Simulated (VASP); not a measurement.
Input of a VASP 6.6.1 run:

The input INCAR:

```
SYSTEM = Cr
ALGO = Normal ; EDIFF = 1E-6
ENCUT = 520 ; ISIF = 2
ISMEAR = -1 ; LASPH = .True.
LCHARG = .False. ; LREAL = .False.
LWAVE = .False. ; NBANDS = 19
NELM = 60 ; PREC = Accurate
SIGMA = 0.1
```

Contents of KPOINTS:

```
k-points
0
Gamma
  18 18 18
  0 0 0
```

POSCAR

```
Cr
1.0
    0.0000000000      2.4036375029      2.4036375029
    2.4036375029      0.0000000000      2.4036375029
    2.4036375029      2.4036375029      0.0000000000
Cr
2
Direct
    0.1250000000      0.1250000000      0.1250000000
    0.8750000000      0.8750000000      0.8750000000
```

Potentials or basis: VASP PAW LDA potentials, release 64 (Cr_pv).

Launch:

```console
$ cat potpaw_LDA.64/Cr_pv/POTCAR > POTCAR
$ mpirun -np 1 vasp_std > vasp.out
```

Task: Estimate the pressure.

Result: 13.7 GPa.

Task: What does it give for the band gap on the k mesh?

Result: Zero (bands 12 and 13 overlap by 0.70 eV).

Caveat: the cell stands under pressure; the run has no spin polarisation. Spin polarisation is off, so any magnetic state and its effect on volume and gap are missing.

Cost: the LDA single point behind this (2 atoms in its input) took 1.9 min of wall time on one MPI rank of Intel Xeon 8259CL. The host was shared with other jobs.
